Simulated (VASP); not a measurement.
# Hg (Pm-3m) in VASP: single point with PBEsol

Aim: the single point of Hg with PBEsol.

Program: VASP 6.6.1. These are calculated values, not measurements. Logs are shortened: lines on timing, memory, paths and dates and some standing lists are left out, and cuts for length are marked.

### 1 The cell of the first run

It takes space group Pm-3m (No. 221, cubic). Conventional cell: a = 5.100 Å, b = 5.100 Å, c = 5.100 Å, α = 90.00°, β = 90.00°, γ = 90.00°.

### 2 Single point, PBEsol

Input file INCAR:

```
SYSTEM = Hg
PREC = Accurate ; ENCUT = 500
EDIFF = 1E-6 ; ISMEAR = -1
SIGMA = 0.1 ; LREAL = .False.
LASPH = .True. ; NELM = 120
ALGO = Normal ; ISIF = 2
LWAVE = .False. ; LCHARG = .False.
GGA = PS ; NBANDS = 12
GGA_COMPAT = .False.
```

Input file KPOINTS:

```
Automatic mesh
0
Gamma
  5 5 5
  0 0 0
```

Input file POSCAR:

```
Hg
1.0
    5.1001850000      0.0000000000      0.0000000000
    0.0000000000      5.1001850000      0.0000000000
    0.0000000000      0.0000000000      5.1001850000
Hg
1
Direct
    0.5000000000      0.5000000000      0.5000000000
```

Potentials or basis: VASP PAW PBE potentials, release 64 (Hg).

Launch:

```bash
cat potpaw_PBE.64/Hg/POTCAR > POTCAR
mpirun -np 1 vasp_std > vasp.out
```

OUTCAR:

```text
SYSTEM = Hg
   PREC = Accurate
   ENCUT = 500
   EDIFF = 1E-6
   ISMEAR = -1
   LREAL = .False.
   LASPH = .True.
   NELM = 120
   ISIF = 2
   GGA = PS

 ion  position               nearest neighbor table
   1  0.500  0.500  0.500-

  LATTYP: Found a simple cubic cell.
 ALAT       =     5.1001850000

  Lattice vectors:

 A1 = (   5.1001850000,   0.0000000000,   0.0000000000)
 A2 = (   0.0000000000,   5.1001850000,   0.0000000000)
 A3 = (   0.0000000000,   0.0000000000,   5.1001850000)

Analysis of symmetry for initial positions (statically):
=====================================================================
 Subroutine PRICEL returns:
 Original cell was already a primitive cell.

 Routine SETGRP: Setting up the symmetry group for a
 simple cubic supercell.

 Subroutine GETGRP returns: Found 48 space group operations
 (whereof 48 operations were pure point group operations)
 out of a pool of 48 trial point group operations.

The static configuration has the point symmetry O_h .

Analysis of symmetry for dynamics (positions and initial velocities):
=====================================================================
 Subroutine PRICEL returns:
 Original cell was already a primitive cell.

 Routine SETGRP: Setting up the symmetry group for a
 simple cubic supercell.

 Subroutine GETGRP returns: Found 48 space group operations
 (whereof 48 operations were pure point group operations)
 out of a pool of 48 trial point group operations.

The dynamic configuration has the point symmetry O_h .

 Subroutine INISYM returns: Found 48 space group operations
 (whereof 48 operations are pure point group operations),
 and found     1 'primitive' translations

----------------------------------------------------------------------------------------

                                     Primitive cell

  volume of cell :     132.6654

  direct lattice vectors                    reciprocal lattice vectors
     5.100185000  0.000000000  0.000000000     0.196071319  0.000000000  0.000000000
     0.000000000  5.100185000  0.000000000     0.000000000  0.196071319  0.000000000
     0.000000000  0.000000000  5.100185000     0.000000000  0.000000000  0.196071319

  length of vectors
     5.100185000  5.100185000  5.100185000     0.196071319  0.196071319  0.196071319

  position of ions in fractional coordinates (direct lattice)
     0.500000000  0.500000000  0.500000000

  ion indices of the primitive-cell ions
   primitive index   ion index
                 1           1

----------------------------------------------------------------------------------------

 KPOINTS: Automatic mesh

Automatic generation of k-mesh.
 Grid dimensions read from file:
 generate k-points for:    5    5    5

 Generating k-lattice:

  Cartesian coordinates                     Fractional coordinates (reciprocal lattice)
     0.039214264  0.000000000  0.000000000     0.200000000  0.000000000  0.000000000
     0.000000000  0.039214264  0.000000000     0.000000000  0.200000000  0.000000000
     0.000000000  0.000000000  0.039214264     0.000000000  0.000000000  0.200000000

  Length of vectors
     0.039214264  0.039214264  0.039214264

  Shift w.r.t. Gamma in fractional coordinates (k-lattice)
     0.000000000  0.000000000  0.000000000

 Subroutine IBZKPT returns following result:
 ===========================================

 Found     10 irreducible k-points:

 Following reciprocal coordinates:
            Coordinates               Weight
  0.000000  0.000000  0.000000      1.000000
  0.200000  0.000000  0.000000      6.000000
  0.400000  0.000000  0.000000      6.000000
  0.200000  0.200000  0.000000     12.000000
  0.400000  0.200000  0.000000     24.000000
  0.400000  0.400000  0.000000     12.000000
  0.200000  0.200000  0.200000      8.000000
  0.400000  0.200000  0.200000     24.000000
  0.400000  0.400000  0.200000     24.000000
  0.400000  0.400000  0.400000      8.000000
   k-points           NKPTS =     10   k-points in BZ     NKDIM =     10   number of bands    NBANDS=     12
   number of dos      NEDOS =    301   number of ions     NIONS =      1
   total plane-waves  NPLWV =  64000
   dimension x,y,z NGX =    40 NGY =   40 NGZ =   40
   dimension x,y,z NGXF=    80 NGYF=   80 NGZF=   80
   ions per type =               1
   NGX,Y,Z   is equivalent  to a cutoff of  13.04, 13.04, 13.04 a.u.
   NGXF,Y,Z  is equivalent  to a cutoff of  26.08, 26.08, 26.08 a.u.
 SYSTEM =  Hg
   PREC   = accura    normal or accurate (medium, high low for compatibility)
   ISTART =      0    job   : 0-new  1-cont  2-samecut
   ICHARG =      2    charge: 1-file 2-atom 10-const
   ISPIN  =      1    spin polarized calculation?
   LNONCOLLINEAR =      F non collinear calculations
   LSORBIT =      F    spin-orbit coupling
   LASPH  =      T    aspherical Exc in radial PAW
   ENCUT  =  500.0 eV  36.75 Ry    6.06 a.u.   9.30  9.30  9.30*2*pi/ulx,y,z
   NELM   =    120;   NELMIN=  2; NELMDL= -5     # of ELM steps
   EDIFF  = 0.1E-05   stopping-criterion for ELM
   LREAL  =      F    real-space projection
   EDIFFG = 0.1E-04   stopping-criterion for IOM
   NSW    =      0    number of steps for IOM
   IBRION =     -1    ionic relax: 0-MD 1-quasi-New 2-CG
   NFREE  =      0    steps in history (QN), initial steepest desc. (CG)
   ISIF   =      2    stress and relaxation
   ISYM   =      2    0-nonsym 1-usesym 2-fastsym
   POTIM  = 0.5000    time-step for ionic-motion
   TEBEG  =    0.0;   TEEND  =   0.0 temperature during run
   PSTRESS=    0.0 pullay stress
   NELECT =      12.0000    total number of electrons
   NUPDOWN=      -1.0000    fix difference up-down
   EMIN   =  10.00;   EMAX   =-10.00  energy-range for DOS
   EFERMI =   0.00;   METHOD = LEGACY
   ISMEAR =    -1;   SIGMA  =   0.10  broadening in eV -4-tet -1-fermi 0-gaus
   EFERMI_NEDOS =   21; number of points for ismear=-14 and -15
   IALGO  =     38    algorithm
   IMIX   =      4    mixing-type and parameters
     AMIX     =   0.40;   BMIX     =  1.00
     AMIX_MAG =   1.60;   BMIX_MAG =  1.00
  volume/ion in A,a.u.               =     132.67       895.27
  Fermi-wavevector in a.u.,A,eV,Ry     =   0.734879  1.388720  7.347792  0.540048
  Thomas-Fermi vector in A             =   1.827940
   LORBIT       =      0    0 simple, 1 ext, 2 COOP (PROOUT), +10 PAW based schemes
   GGA     = PS    functional components
   LHFCALC =     F    Hartree Fock is set to
   AEXX    =    0.0000 exact exchange contribution
   IVDW    =     0    specifies the selected vdW correction
   LEPSILON=     F    determine dielectric tensor
   LRPA    =     F    only Hartree local field effects (RPA)
 non-spin polarized calculation
  energy-cutoff  :      500.00
  volume of cell :      132.67
 maximum number of plane-waves:      3407
 NGX is ok and might be reduce to    40

 number of electron      12.0000003 magnetization

 Free energy of the ion-electron system (eV)
  ---------------------------------------------------
  ext. energy  EPLUGINS =         0.00000000
  ---------------------------------------------------
  free energy    TOTEN  =        -0.03623042 eV

  energy without entropy =       -0.03623041  energy(sigma->0) =       -0.03623041

 E-fermi :  -3.2109     XC(G=0):  -3.8300

 val. band max:       -5.3962436722   @ k =   0.4000   0.4000   0.4000
 cond. band min:      -0.9178079830   @ k =   0.4000   0.0000   0.0000
 fundamental gap:      4.4784356893
 Fermi energy:        -3.2109026342

 k-point     1 :       0.0000    0.0000    0.0000
  band No.  band energies     occupation
      1      -8.7441      2.00000
      2      -8.7441      2.00000
      3      -8.7054      2.00000
      4      -8.7054      2.00000
      5      -8.7054      2.00000
      6      -6.1176      2.00000
      7       1.4382      0.00000
      8       1.4382      0.00000
      9       1.4382      0.00000
     10       1.8030      0.00000
     11       4.3006      0.00000
     12       4.3006      0.00000

 k-point     2 :       0.2000    0.0000    0.0000
  band No.  band energies     occupation
      1      -8.7435      2.00000
      2      -8.7323      2.00000
      3      -8.7090      2.00000
      4      -8.7090      2.00000
      5      -8.7051      2.00000
      6      -6.0258      2.00000
      7       0.1104      0.00000
      8       1.5676      0.00000
      9       1.5676      0.00000
     10       2.6021      0.00000
     11       4.5016      0.00000
     12       5.4152      0.00000

 k-point     3 :       0.4000    0.0000    0.0000
  band No.  band energies     occupation
      1      -8.7426      2.00000
      2      -8.7147      2.00000
      3      -8.7147      2.00000
      4      -8.7135      2.00000
      5      -8.7047      2.00000
      6      -5.8560      2.00000
      7      -0.9178      0.00000
      8       1.8124      0.00000
      9       1.8124      0.00000
     10       3.2507      0.00000
     11       4.9642      0.00000
     12       5.0608      0.00000
[... 76 lines left out ...]
 k-point     9 :       0.4000    0.4000    0.2000
  band No.  band energies     occupation
      1      -8.7258      2.00000
      2      -8.7181      2.00000
      3      -8.7180      2.00000
      4      -8.7149      2.00000
      5      -8.6947      2.00000
      6      -5.5387      2.00000
      7      -0.2745      0.00000
      8      -0.1726      0.00000
      9       1.1227      0.00000
     10       2.7174      0.00000
     11       4.5198      0.00000
     12       4.7307      0.00000

 k-point    10 :       0.4000    0.4000    0.4000
  band No.  band energies     occupation
      1      -8.7250      2.00000
      2      -8.7249      2.00000
      3      -8.7249      2.00000
      4      -8.6943      2.00000
      5      -8.6943      2.00000
      6      -5.3962      2.00000
      7       0.0230      0.00000
      8       0.1393      0.00000
      9       0.1393      0.00000
     10       3.0720      0.00000
     11       3.5466      0.00000
     12       3.5466      0.00000

------------------------ aborting loop because EDIFF is reached ----------------------------------------

  FORCE on cell =-STRESS in cart. coord.  units (eV):
  Direction    XX          YY          ZZ          XY          YZ          ZX
  --------------------------------------------------------------------------------------
  -------------------------------------------------------------------------------------
  Total       -0.0667701     -0.0667701     -0.0667701      0.0000000      0.0000000      0.0000000
  in kB       -0.8063709     -0.8063709     -0.8063709      0.0000000      0.0000000      0.0000000
  external PRESSURE =      -0.8063709 kB  Pullay stress =       0.0000000 kB

 VOLUME and BASIS-vectors are now :
 -----------------------------------------------------------------------------
  energy-cutoff  :      500.00
  volume of cell :      132.67
      direct lattice vectors                 reciprocal lattice vectors
     5.100185000  0.000000000  0.000000000     0.196071319  0.000000000  0.000000000
     0.000000000  5.100185000  0.000000000     0.000000000  0.196071319  0.000000000
     0.000000000  0.000000000  5.100185000     0.000000000  0.000000000  0.196071319

 POSITION                                       TOTAL-FORCE (eV/Angst)
 -----------------------------------------------------------------------------------
      2.55009      2.55009      2.55009         0.000000      0.000000      0.000000
 -----------------------------------------------------------------------------------
    total drift:                               -0.000000      0.000000     -0.000000

  FREE ENERGIE OF THE ION-ELECTRON SYSTEM (eV)
  ---------------------------------------------------
  free  energy   TOTEN  =        -0.0362304150 eV

  energy  without entropy=       -0.0362304148  energy(sigma->0) =       -0.03623041
```

It took 10 s on 1 thread of Intel Xeon 8481C, shared host; peak memory 0.24 GiB.

What came out:

```
Free energy            : -0.0362 eV
Pressure               : -0.1 GPa
Band gap on the k mesh : 4.48 eV (least direct gap 4.94 eV)
```

Levels at points of the mesh, in eV from the valence-band top:
```tsv
k point	band 2	band 3	band 4	band 5	band 6	band 7	band 8	band 9	band 10	band 11
(0.00, 0.00, 0.00)	-3.35	-3.31	-3.31	-3.31	-0.72	6.83	6.83	6.83	7.20	9.70
```

Caveat: the nearest neighbours stand farther apart than a usual bond; the PAW data sets were made with another functional, which shifts forces and pressure a little; spin-orbit coupling is left out, which moves the levels of the heavy elements; an odd mesh through Γ misses points on the zone boundary, where band edges can lie.
